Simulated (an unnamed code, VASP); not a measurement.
One calculation of Rb, two programs

```
Rb
1.0
     4.64883    0.00000    0.00000
    -2.32441    4.02600    0.00000
     0.00000    0.00000   15.35254
Rb
4
Cartesian
  4.6488 0.0000 15.3525
  4.6488 0.0000 7.6763
  0.0000 2.6840 3.8381
  2.3244 1.3420 11.5144
```

Alike in both runs: task single point; functional LDA; k mesh 9 × 9 × 3; occupations fermi-dirac, width 0.1 eV; no spin polarisation.

```csv
,VASP,unnamed code
version,VASP 6.6.1,unnamed code
potentials or method,"VASP PAW LDA potentials, release 64 (Rb_sv)","plane waves (420 eV) with PAW, scalar-relativistic"
plane-wave cutoff (eV),520,420
valence electrons in the cell,36,36
```

```tsv
	VASP	unnamed code	unnamed code less VASP
pressure (GPa)	0.3	0.3	0.00
```

The unnamed code warns that its potentials were made for another functional, while VASP's fit it. LDA's correlation is that of Perdew and Zunger in VASP and of Perdew and Wang (1992) in the unnamed code.

Cost of the runs:

|  | VASP | unnamed code |
| --- | --- | --- |
| wall time | not given | 6.1 s |
| run on | 1 core | 2 threads |
| processor | virtual AMD Turin | Intel Xeon Platinum 8488C (Sapphire Rapids) |
| launch command | `mpirun -np 1 vasp_std > vasp.out` | not recorded |

Each run was timed once on a shared host, so it is rough. A run may also have computed things that aren't shown. The unnamed code was a development build.
